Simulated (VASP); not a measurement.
# Si2Te4F (P1) in VASP: single point with PBE

Aim: the single point of Si2Te4F with PBE.

All numbers are computed with VASP 6.6.1; they aren't measurements. Logs are shortened: lines on timing, memory, paths and dates and some standing lists are left out, and cuts for length are marked.

### 1 The cell of the first run

The typed cell holds 7 atoms: a = 7.434 Å, b = 4.450 Å, c = 8.061 Å, α = 109.47°, β = 64.23°, γ = 93.17°.

### 2 Single point, PBE

Contents of POSCAR:

```
Si2Te4F
1.0
    6.5387360000      3.5312290000     -0.1861510000
   -2.3292110000      3.7904000000     -0.0841110000
    4.3539860000     -0.3280310000      6.7757590000
Si Te F
2 4 1
Direct
    0.9925290000      0.9811150000      0.9987340000
    0.5074890000      0.4961660000      0.9894530000
    0.0373380000      0.6308190000      0.2570970000
    0.5322380000      0.1536950000      0.2571520000
    0.4664740000      0.8734650000      0.7288430000
    0.9687920000      0.3496190000      0.7198560000
    0.1261170000      0.7309640000      0.5298010000
```

Contents of INCAR.step1:

```
PREC = Accurate ; ENCUT = 520
EDIFF = 1E-6 ; ISMEAR = -1
SIGMA = 0.1 ; LREAL = F
LASPH = T ; NELM = 120
ALGO = Normal ; ISIF = 2
LWAVE = F ; LCHARG = T
GGA = PE ; NELECT = 37.0
NBANDS = 28 ; GGA_COMPAT = F
NEDOS = 2001 ; LORBIT = 11
```

Contents of KPOINTS.step1:

```
Automatic mesh
0
Gamma
  3 4 3
  0.5 0.5 0
```

Contents of INCAR.step2:

```
PREC = Accurate ; ENCUT = 520
EDIFF = 1E-6 ; ISMEAR = -5
SIGMA = 0.1 ; LREAL = F
LASPH = T ; NELM = 120
ALGO = Normal ; ISIF = 2
LWAVE = F ; LCHARG = F
GGA = PE ; LORBIT = 10
NEDOS = 1001 ; ICHARG = 11
NELECT = 37.0 ; GGA_COMPAT = F
```

Contents of KPOINTS.step2:

```
Automatic mesh
0
Gamma
  5 6 5
```

Potentials or basis: VASP PAW PBE potentials, release 64 (Si, Te, F).

Command:

```
> cat potpaw_PBE.64/Si/POTCAR potpaw_PBE.64/Te/POTCAR potpaw_PBE.64/F/POTCAR > POTCAR
> cp INCAR.step1 INCAR
> cp KPOINTS.step1 KPOINTS
> mpirun -np 1 vasp_std > vasp.out
> cp INCAR.step2 INCAR
> cp KPOINTS.step2 KPOINTS
> mpirun -np 1 vasp_std > vasp.out
```

OUTCAR:

```text
PREC = Accurate
   ENCUT = 520
   EDIFF = 1E-6
   ISMEAR = -5
   LREAL = F
   LASPH = T
   NELM = 120
   ISIF = 2
   GGA = PE
   LORBIT = 10
   ICHARG = 11
   NELECT = 37.0

 ion  position               nearest neighbor table
   1  0.993  0.981  0.999-   6 3.01   3 3.05   4 3.11   3 3.11   5 3.19   6 3.26
   2  0.507  0.496  0.989-   5 2.96   4 3.05   4 3.10   6 3.12   3 3.17   5 3.21
   3  0.037  0.631  0.257-   7 2.46   1 3.05   1 3.11   2 3.17
   4  0.532  0.154  0.257-   2 3.05   2 3.10   1 3.11
   5  0.466  0.873  0.729-   2 2.96   1 3.19   2 3.21
   6  0.969  0.350  0.720-   7 2.56   7 2.70   1 3.01   2 3.12   1 3.26
   7  0.126  0.731  0.530-   3 2.46   6 2.56   6 2.70

  LATTYP: Found a triclinic cell.
 ALAT       =     8.2270714530
 B/A-ratio  =     1.6604039692
 C/A-ratio  =     1.4472902011
 COS(alpha) =     0.0026364336
 COS(beta)  =     0.5143762421
 COS(gamma) =     0.8422544004

  Lattice vectors:

 A1 = (  -4.5139610000,  -0.0688600000,   6.8777990000)
 A2 = (  -0.1599750000,  -0.3968910000,  13.6535580000)
 A3 = ( -11.1971580000,   4.0495710000,   0.0179290000)

Analysis of symmetry for initial positions (statically):
=====================================================================
 Subroutine PRICEL returns:
 Original cell was already a primitive cell.

 Routine SETGRP: Setting up the symmetry group for a
 triclinic supercell.

 Subroutine GETGRP returns: Found  1 space group operations
 (whereof  1 operations were pure point group operations)
 out of a pool of  2 trial point group operations.

The static configuration has the point symmetry C_1 .

Analysis of symmetry for dynamics (positions and initial velocities):
=====================================================================
 Subroutine PRICEL returns:
 Original cell was already a primitive cell.

 Routine SETGRP: Setting up the symmetry group for a
 triclinic supercell.

 Subroutine GETGRP returns: Found  1 space group operations
 (whereof  1 operations were pure point group operations)
 out of a pool of  2 trial point group operations.

The dynamic configuration has the point symmetry C_1 .

 Subroutine INISYM returns: Found  1 space group operations
 (whereof  1 operations are pure point group operations),
 and found     1 'primitive' translations

----------------------------------------------------------------------------------------

                                     Primitive cell

  volume of cell :     225.1200

  direct lattice vectors                    reciprocal lattice vectors
     6.538736000  3.531229000 -0.186151000     0.113962520  0.068478821 -0.069915125
    -2.329211000  3.790400000 -0.084111000    -0.106013194  0.200405971  0.077824393
     4.353986000 -0.328031000  6.775759000     0.001814905  0.004369067  0.146630232

  length of vectors
     7.433659861  4.449655122  8.060751110     0.150216276  0.239703956  0.146706536

  position of ions in fractional coordinates (direct lattice)
     0.992529000  0.981115000  0.998734000
     0.507489000  0.496166000  0.989453000
     0.037338000  0.630819000  0.257097000
     0.532238000  0.153695000  0.257152000
     0.466474000  0.873465000  0.728843000
     0.968792000  0.349619000  0.719856000
     0.126117000  0.730964000  0.529801000

  ion indices of the primitive-cell ions
   primitive index   ion index
                 1           1
                 2           2
                 3           3
                 4           4
                 5           5
                 6           6
                 7           7

----------------------------------------------------------------------------------------

 KPOINTS: Automatic mesh

Automatic generation of k-mesh.
 Grid dimensions read from file:
 generate k-points for:    5    6    5

 Generating k-lattice:

  Cartesian coordinates                     Fractional coordinates (reciprocal lattice)
     0.022792504  0.013695764 -0.013983025     0.200000000  0.000000000 -0.000000000
    -0.017668866  0.033400995  0.012970732     0.000000000  0.166666667  0.000000000
     0.000362981  0.000873813  0.029326046     0.000000000  0.000000000  0.200000000

  Length of vectors
     0.030043255  0.039950659  0.029341307

  Shift w.r.t. Gamma in fractional coordinates (k-lattice)
     0.000000000  0.000000000  0.000000000

 TETIRR: Found    448 inequivalent tetrahedra from      900

 Subroutine IBZKPT returns following result:
 ===========================================

 Found     76 irreducible k-points:

 Following reciprocal coordinates:
            Coordinates               Weight
  0.000000  0.000000  0.000000      1.000000
  0.200000  0.000000 -0.000000      2.000000
  0.400000 -0.000000  0.000000      2.000000
 -0.000000  0.166667  0.000000      2.000000
  0.200000  0.166667 -0.000000      2.000000
  0.400000  0.166667 -0.000000      2.000000
[... 16 lines left out ...]
  0.200000  0.166667  0.200000      2.000000
  0.400000  0.166667  0.200000      2.000000
 [... further k-points ...]
   k-points           NKPTS =     76   k-points in BZ     NKDIM =     76   number of bands    NBANDS=     22
   number of dos      NEDOS =   1001   number of ions     NIONS =      7
   total plane-waves  NPLWV = 120960
   dimension x,y,z NGX =    56 NGY =   36 NGZ =   60
   dimension x,y,z NGXF=   112 NGYF=   72 NGZF=  120
   ions per type =               2   4   1
   NGX,Y,Z   is equivalent  to a cutoff of  12.52, 13.45, 12.37 a.u.
   NGXF,Y,Z  is equivalent  to a cutoff of  25.05, 26.90, 24.75 a.u.
 SYSTEM =  unknown system
   PREC   = accura    normal or accurate (medium, high low for compatibility)
   ISTART =      0    job   : 0-new  1-cont  2-samecut
   ICHARG =     11    charge: 1-file 2-atom 10-const
   ISPIN  =      1    spin polarized calculation?
   LNONCOLLINEAR =      F non collinear calculations
   LSORBIT =      F    spin-orbit coupling
   LASPH  =      T    aspherical Exc in radial PAW
   ENCUT  =  520.0 eV  38.22 Ry    6.18 a.u.  13.82  8.27 14.99*2*pi/ulx,y,z
   NELM   =    120;   NELMIN=  2; NELMDL=  0     # of ELM steps
   EDIFF  = 0.1E-05   stopping-criterion for ELM
   LREAL  =      F    real-space projection
   EDIFFG = 0.1E-04   stopping-criterion for IOM
   NSW    =      0    number of steps for IOM
   IBRION =     -1    ionic relax: 0-MD 1-quasi-New 2-CG
   NFREE  =      0    steps in history (QN), initial steepest desc. (CG)
   ISIF   =      2    stress and relaxation
   ISYM   =      2    0-nonsym 1-usesym 2-fastsym
   POTIM  = 0.5000    time-step for ionic-motion
   TEBEG  =    0.0;   TEEND  =   0.0 temperature during run
   PSTRESS=    0.0 pullay stress
   NELECT =      37.0000    total number of electrons
   NUPDOWN=      -1.0000    fix difference up-down
   EMIN   =  10.00;   EMAX   =-10.00  energy-range for DOS
   EFERMI =   0.00;   METHOD = LEGACY
   ISMEAR =    -5;   SIGMA  =   0.10  broadening in eV -4-tet -1-fermi 0-gaus
   EFERMI_NEDOS =   21; number of points for ismear=-14 and -15
   IALGO  =     38    algorithm
   IMIX   =      4    mixing-type and parameters
     AMIX     =   0.40;   BMIX     =  1.00
     AMIX_MAG =   1.60;   BMIX_MAG =  1.00
  volume/ion in A,a.u.               =      32.16       217.03
  Fermi-wavevector in a.u.,A,eV,Ry     =   0.896749  1.694609 10.941234  0.804158
  Thomas-Fermi vector in A             =   2.019246
   LORBIT       =     10    0 simple, 1 ext, 2 COOP (PROOUT), +10 PAW based schemes
   GGA     = PE    functional components
   LHFCALC =     F    Hartree Fock is set to
   AEXX    =    0.0000 exact exchange contribution
   IVDW    =     0    specifies the selected vdW correction
   LEPSILON=     F    determine dielectric tensor
   LRPA    =     F    only Hartree local field effects (RPA)
 non-spin polarized calculation
 Fermi weights with tetrahedron method with Bloechl corrections
  energy-cutoff  :      520.00
  volume of cell :      225.12
 maximum number of plane-waves:      6088

 number of electron      37.0000001 magnetization

 Free energy of the ion-electron system (eV)
  ---------------------------------------------------
  ext. energy  EPLUGINS =         0.00000000
  ---------------------------------------------------
  free energy    TOTEN  =       -29.89642891 eV

  energy without entropy =      -29.89642891  energy(sigma->0) =      -29.89642891

 E-fermi :   2.9337     XC(G=0):  -8.2822

 val. band max:        2.9970893273   @ k =   0.4000  -0.0000   0.4000
 cond. band min:       2.9006769188   @ k =  -0.0000   0.3333   0.4000
 fundamental gap:     -0.0964124085
 Fermi energy:         2.9336504095

 k-point     1 :       0.0000    0.0000    0.0000
  band No.  band energies     occupation
      1     -18.9534      2.00000
      2      -8.0716      2.00000
      3      -7.2759      2.00000
      4      -7.0859      2.00000
      5      -6.8767      2.00000
      6      -3.3434      2.00000
[... 14 lines left out ...]
     21       3.1966      0.00000
     22       3.4717      0.00000

 k-point     2 :       0.2000    0.0000   -0.0000
  band No.  band energies     occupation
      1     -18.9534      2.00000
      2      -8.0013      2.00000
      3      -7.3128      2.00000
      4      -7.1669      2.00000
      5      -6.8845      2.00000
      6      -3.2389      2.00000
[... 14 lines left out ...]
     21       3.3996      0.00000
     22       3.7700      0.00000
[... 523 lines left out ...]
     21       3.7654      0.00000
     22       4.0612      0.00000

 k-point    24 :       0.4000    0.1667    0.2000
  band No.  band energies     occupation
      1     -18.9497      2.00000
      2      -7.7104      2.00000
      3      -7.4716      2.00000
      4      -7.1290      2.00000
      5      -6.9436      2.00000
      6      -2.9999      2.00000
[... 14 lines left out ...]
     21       3.8144      0.00000
     22       4.1033      0.00000

 [... further k-points ...]

------------------------ aborting loop because EDIFF is reached ----------------------------------------

  FORCE on cell =-STRESS in cart. coord.  units (eV):
  Direction    XX          YY          ZZ          XY          YZ          ZX
  --------------------------------------------------------------------------------------
  -------------------------------------------------------------------------------------
  Total      -30.6854193    -30.7541547    -31.4409024      0.1372985      0.0010724     -0.3286058
  in kB     -218.3878665   -218.8770562   -223.7646333      0.9771520      0.0076322     -2.3386848
  external PRESSURE =    -220.3431853 kB  Pullay stress =       0.0000000 kB

 VOLUME and BASIS-vectors are now :
 -----------------------------------------------------------------------------
  energy-cutoff  :      520.00
  volume of cell :      225.12
      direct lattice vectors                 reciprocal lattice vectors
     6.538736000  3.531229000 -0.186151000     0.113962520  0.068478821 -0.069915125
    -2.329211000  3.790400000 -0.084111000    -0.106013194  0.200405971  0.077824393
     4.353986000 -0.328031000  6.775759000     0.001814905  0.004369067  0.146630232

 POSITION                                       TOTAL-FORCE (eV/Angst)
 -----------------------------------------------------------------------------------
      8.55314      6.89605      6.49990         0.133139     -0.039331      0.171761
      6.47073      3.34816      6.56809        -0.050250     -0.101207     -0.001705
     -0.10577      2.43857      1.68202         0.253128      0.211805     -0.650114
      4.24181      2.37767      1.63040         0.093167      0.043391     -1.026286
      4.18904      4.71893      4.77816         0.045322      0.064550      0.908032
      8.65458      4.51009      4.66782         0.046601      0.492693      0.800598
      1.42882      3.04220      3.50484        -0.521108     -0.671901     -0.202286
 -----------------------------------------------------------------------------------
    total drift:                                0.007310      0.005929     -0.001052

  FREE ENERGIE OF THE ION-ELECTRON SYSTEM (eV)
  ---------------------------------------------------
  free  energy   TOTEN  =       -29.8964289091 eV

  energy  without entropy=      -29.8964289091  energy(sigma->0) =      -29.89642891

 total charge

# of ion       s       p       d       tot
------------------------------------------
    1        0.847   0.521   0.000   1.368
    2        0.831   0.521   0.000   1.351
    3        1.437   1.563   0.024   3.024
    4        1.424   1.643   0.015   3.082
    5        1.422   1.651   0.014   3.088
    6        1.451   1.517   0.026   2.994
    7        1.755   4.195   0.000   5.949
--------------------------------------------------
tot          9.167  11.610   0.079  20.857
```

It took 6.3 min on 1 thread of Intel Xeon 8481C, shared host; peak memory 0.56 GiB.

Results:

* Valence electrons inside the program's atomic spheres: Si 1.37, 1.35; Te 3.02, 3.08, 3.09, 2.99; F 5.95

Caveat: the k points lie up to 0.38 Å⁻¹ apart; the cell carries a net charge on a neutralising background, which shifts energy and pressure; the cell is charged against a uniform background, so pressure and absolute levels hang on convention; spin-orbit coupling is left out, which moves the levels of the heavy elements; an odd number of electrons without spin polarisation forces a metal; a magnetic or distorted state may lie lower.
